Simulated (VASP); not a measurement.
Input of a VASP 6.6.1 run:

Contents of INCAR:

```
PREC = Accurate ; ENCUT = 600
EDIFF = 1E-6 ; ISMEAR = 0
SIGMA = 0.15 ; LREAL = False
LASPH = True ; NELM = 100
ALGO = Normal ; ISIF = 3
LWAVE = False ; LCHARG = False
GGA = PE ; IBRION = 2
NSW = 36 ; EDIFFG = -0.08
```

The input KPOINTS:

```
regular mesh
0
Gamma
  3 3 2
```

File POSCAR:

```
ZrAl3B3N
1.0
    4.0982809600      0.0000000000      0.0000000000
   -2.0491404800      3.5492154200      0.0000000000
    0.0000000000      0.0000000000      7.3999036400
Zr Al B N
1 3 3 1
Direct
    0.3333333300      0.6666666700      0.5000000000
    0.0000000000      0.0000000000      0.0000000000
    0.3333333300      0.6666666700      0.8503434900
    0.3333333300      0.6666666700      0.1496565100
    0.0000000000      0.0000000000      0.3528466200
    0.0000000000      0.0000000000      0.6471533800
    0.6666666700      0.3333333300      0.0000000000
    0.0000000000      0.0000000000      0.5000000000
```

Potentials or basis: VASP PAW PBE potentials, release 64 (Zr_sv, Al, B, N).

Command:

```sh
$ cat potpaw_PBE.64/Zr_sv/POTCAR potpaw_PBE.64/Al/POTCAR potpaw_PBE.64/B/POTCAR potpaw_PBE.64/N/POTCAR > POTCAR
$ mpirun -np 1 vasp_std > vasp.out
```

(1) What does it give for the space group after relaxing (to 0.1 Å)?

(2) Estimate the band gap on the k mesh.

(3) Predict the relaxed cell.

(4) Predict the relaxed volume.

## Answers

(1) P-6m2 (No. 187).

(2) zero (an odd number of electrons rules out a gap without spin polarisation).

(3) a = 3.736 Å, b = 3.736 Å, c = 8.590 Å, α = 90.00°, β = 90.00°, γ = 120.00°.

(4) 12.98 Å³/atom.

Caveat: the k points lie up to 0.65 Å⁻¹ apart in the final cell, too coarse for converged energies and pressures of a metal; a cell axis changed by over 15 % at a fixed basis, so the end point is rough; an odd number of electrons without spin polarisation forces a metal; a magnetic or distorted state may lie lower.

Run time: the PBE cell relaxation behind this (8 atoms in its input) needed 9.3 min (wall time) on one MPI rank of AMD EPYC 7R13 (Zen 3). The host was shared with other jobs, which can slow a run.
